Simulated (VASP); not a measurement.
## TiSi: single point with PBEsol

TiSi:

```xyz
2
Lattice="1.8162 -2.1176 0.0000 1.8162 2.1176 0.0000 0.0000 0.0000 3.8039" Properties=species:S:1:pos:R:3 pbc="T T T"
Ti    1.8162    0.0000    0.0000
Si    0.1299    0.1299    2.0319
```

This cell differs from its parent crystal: all Si atoms moved +0.225 Å, as atom 2 along Cartesian [1 1 1].

```json
{"Program": "VASP 6.6.1", "Task": "single point", "Functional": "PBEsol", "Potentials or basis": "VASP PAW PBE potentials, release 64 (Ti_sv, Si)", "Cutoff": "500 eV", "k mesh": "18 × 18 × 12", "Occupations": "gaussian, width 0.15 eV", "Spin": "no spin polarisation"}
```

* Pressure: -1.9 GPa
* Largest force: 1.386 eV/Å
* Band gap on the k mesh: zero (bands 8 and 9 overlap by 1.39 eV)

Forces on the atoms (eV/Å):
```
Ti   0.828  0.138  1.103
Si  -0.828 -0.138 -1.103
```

Stress tensor (GPa, compression positive):
```
-2.02 -0.17  2.64
-0.17 -3.31  1.26
 2.64  1.26 -0.31
```

Levels at points of the mesh, in eV from the Fermi level:
```
           k point  band 6  band 7  band 8  band 9  band 10  band 11
(0.00, 0.00, 0.00)   -2.58   -1.45   -1.15    1.64     2.31     2.88
(0.50, 0.00, 0.00)   -6.30   -2.83   -0.86    1.63     2.29     4.27
(0.00, 0.50, 0.00)   -6.26   -2.75   -0.88    1.62     2.28     4.27
(0.50, 0.50, 0.00)   -3.78   -1.88   -1.02   -0.85    -0.15     2.67
(0.00, 0.00, 0.50)   -6.45   -0.86    0.54    0.64     1.66     2.96
(0.50, 0.00, 0.50)   -4.77   -2.57   -1.68    1.39     1.80     1.86
(0.00, 0.50, 0.50)   -4.79   -2.63   -1.64    1.38     1.75     1.83
(0.50, 0.50, 0.50)   -3.99   -3.42   -2.77    1.99     2.55     2.64
```

It took 6.8 min on 1 thread of AMD EPYC 9755 128-Core Processor (shared host), peak memory 0.78 GiB.

Caveat: the cell differs from its parent crystal (all Si atoms moved +0.225 Å, as atom 2 along Cartesian [1 1 1]); the PAW data sets were made with another functional, which shifts forces and pressure a little.
